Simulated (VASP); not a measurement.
Write the native input for VASP 6.6.1 that does the following.

```
Task                   : single point
Functional             : PBEsol
Potentials or basis    : VASP PAW PBE potentials, release 64 (Sr_sv, Zn)
Cutoff                 : 520 eV
k mesh                 : 6 × 8 × 8
Occupations            : gaussian, width 0.1 eV
Spin                   : no spin polarisation
Dipole correction      : no
Further INCAR settings : ALGO = Normal; EDIFF = 1e-07; NBANDS = 29
```

The structure of Sr3Zn lies in POSCAR:

```
Sr3Zn
1.0
    5.7256077999      0.0000000000      0.0000000000
    0.0000000000      5.1315820871      0.1924555630
    0.0000000000      0.1924555630      5.3331891532
Sr Zn
3 1
Direct
    0.5072662314      0.0000000000      0.5000000000
    0.4991666514      0.5000000000      0.0000000000
   -0.0079964770      0.5000000000      0.5000000000
    0.0015635942      0.0000000000      0.0000000000
```

This cell differs from its parent crystal: strained and its atoms moved.

The input as run:

INCAR

```
SYSTEM = Sr3Zn
PREC = Accurate ; ENCUT = 520
EDIFF = 1E-7 ; ISMEAR = 0
SIGMA = 0.1 ; LREAL = .False.
LASPH = .True. ; NELM = 100
ALGO = Normal ; ISIF = 2
LWAVE = .False. ; LCHARG = .True.
GGA = PS ; LELF = .True.
LVHAR = .True. ; NBANDS = 29
```

KPOINTS

```
Automatic mesh
0
Gamma
  6 8 8
  0 0 0
```

Potentials or basis: VASP PAW PBE potentials, release 64 (Sr_sv, Zn).

The run is started by

```sh
$ cat potpaw_PBE.64/Sr_sv/POTCAR potpaw_PBE.64/Zn/POTCAR > POTCAR
$ mpirun -np 1 vasp_std > vasp.out
```

It gave:

```
Pressure               : -0.2 GPa
Largest force          : 0.262 eV/Å
Band gap on the k mesh : zero (bands 21 and 22 overlap by 0.62 eV)
```

Caveat: the cell differs from its parent crystal (strained and its atoms moved); the PAW data sets were made with another functional, which shifts forces and pressure a little.

Wall time 5.7 min on 1 thread of Intel(R) Xeon(R) 6975P-C (Granite Rapids) (shared host), peak memory 0.66 GiB.
